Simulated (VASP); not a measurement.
Crystal: ZrAl5N6.

```
CELL_PARAMETERS angstrom
3.27166 0.00000 0.00000
-1.63583 2.83334 0.00000
0.00000 0.00000 16.90674
ATOMIC_POSITIONS crystal
Zr 0.66667 0.33333 0.50000
Al 0.33333 0.66667 0.66667
Al 0.33333 0.66667 0.00000
Al 0.33333 0.66667 0.33333
Al 0.66667 0.33333 0.83333
Al 0.66667 0.33333 0.16667
N 0.00000 0.00000 0.58333
N 0.00000 0.00000 0.91667
N 0.00000 0.00000 0.25000
N 0.00000 0.00000 0.75000
N 0.00000 0.00000 0.08333
N 0.00000 0.00000 0.41667
```

| Quantity | Value |
| --- | --- |
| Program | VASP 6.6.1 |
| Task | relaxation of cell and atoms |
| Functional | PBE |
| Potentials or basis | VASP PAW PBE potentials, release 64 (Zr_sv, Al, N) |
| Cutoff | 600 eV |
| k mesh | 6 × 6 × 1 |
| Occupations | gaussian, width 0.1 eV |
| Spin | no spin polarisation |

At the start: pressure -33.8 GPa; volume 13.06 Å³/atom.

Task: Where does the relaxation end?

Result: Over 13 steps the energy falls by 520.4 meV/atom and the volume is 9.53 Å³/atom (-27.0 %); space group P-6m2 (No. 187, to 0.1 Å) before and after.

Step by step:
```tsv
step	energy change (eV)	largest force (eV/Å)	pressure (GPa)	volume (Å³)
1	0.0000	0.8022	-33.79	156.72
2	-4.4449	4.1353	35.75	102.16
3	-5.7664	2.8330	0.41	115.87
4	-6.1276	0.9231	1.50	113.94
5	-6.1301	0.8343	1.33	114.08
6	-6.1984	0.3897	-0.95	115.08
7	-6.2036	0.5312	-1.71	115.45
8	-6.2363	0.2564	0.28	114.29
9	-6.2376	0.2417	0.79	114.01
10	-6.2443	0.0991	-0.21	114.45
11	-6.2448	0.0515	-0.03	114.36
12	-6.2449	0.0448	0.01	114.36
13	-6.2450	0.0074	0.00	114.36
```

Final structure:
```yaml
crystal:
  lattice:
    - [2.91405, 0.00000, 0.00000]
    - [-1.45703, 2.52364, 0.00000]
    - [0.00000, 0.00000, 15.55035]
  atoms:
    - { symbol: Zr, position: [0.66667, 0.33333, 0.50000] }
    - { symbol: Al, position: [0.33333, 0.66667, 0.67389] }
    - { symbol: Al, position: [0.33333, 0.66667, 0.00000] }
    - { symbol: Al, position: [0.33333, 0.66667, 0.32611] }
    - { symbol: Al, position: [0.66667, 0.33333, 0.83691] }
    - { symbol: Al, position: [0.66667, 0.33333, 0.16309] }
    - { symbol: N, position: [0.00000, 0.00000, 0.59460] }
    - { symbol: N, position: [0.00000, 0.00000, 0.91815] }
    - { symbol: N, position: [0.00000, 0.00000, 0.24530] }
    - { symbol: N, position: [0.00000, 0.00000, 0.75470] }
    - { symbol: N, position: [0.00000, 0.00000, 0.08185] }
    - { symbol: N, position: [0.00000, 0.00000, 0.40540] }
```

Caveat: the k points lie up to 0.41 Å⁻¹ apart in the final cell, too coarse for converged energies and pressures of a metal; the volume moved by over 15 % at a fixed basis, so the end points are rough; an odd number of electrons without spin polarisation forces a metal; a magnetic or distorted state may lie lower.

The PBE cell relaxation behind this (12 atoms in its input) took 12 min on one MPI rank of Intel Xeon Platinum 8259CL (Skylake/Cascade Lake). Command: `mpirun -np 1 vasp_std > vasp.out`. The host was shared, so the time is rough.
